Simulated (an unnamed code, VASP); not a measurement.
**Two plane-wave programs on Zn3F**

```
Zn F
1.0
     3.58236    0.00000    0.00000
     0.00000    3.58236    0.00000
     0.00000    0.00000    3.58236
Zn F
3 1
Direct
  0.00000 0.50000 0.50000
  0.50000 0.00000 0.50000
  0.50000 0.50000 0.00000
  0.00000 0.00000 0.00000
```

Change from the starting cell: species swapped into the CdAu3 type (Pm-3m, No. 221).

Alike in both runs: task relaxation of cell and atoms; functional PBE; k mesh 6 × 6 × 6; occupations gaussian, width 0.1 eV; no spin polarisation.

```csv
,VASP,unnamed code
version,VASP 6.6.1,unnamed code
potentials or method,"VASP PAW PBE potentials, release 64 (Zn, F), cutoff 600 eV","scalar-relativistic, plane waves, PAW"
valence electrons in the cell,43,43
```

|  | VASP | unnamed code | unnamed code less VASP |
| --- | --- | --- | --- |
| gap on the k mesh at the Fermi level, each at its own relaxed structure (eV) | none | none | - |
| relaxed volume (Å³/atom) | 15.43 | 15.43 | 0.000 |
| relaxed length of the cell vector where the two differ most in proportion (Å) | 3.952 | 3.952 | 0.0000 |

A gap of «none» marks a metal or a gap that the smearing closes.

Noted on VASP's run: the volume moved by over 15 %.

Cost of the runs:

|  | VASP | unnamed code |
| --- | --- | --- |
| wall time | not given | 19 s |
| run on | 1 core | 1 thread |
| processor | Intel Xeon Platinum 8559C (Emerald Rapids) | Arm Neoverse V1 |
| launch command | `mpirun -np 1 vasp_std > vasp.out` | `dft run input.yaml --threads 1 --pin off --max-ram 2560MiB --backend cpu --events-out ev --progress --plain --runs-dir out` |

Each run was timed once on a host shared with other jobs, which can slow it. The unnamed code's time covers its whole relaxation, of 9 steps. The unnamed code was a development build. These times show the scale of the cost.
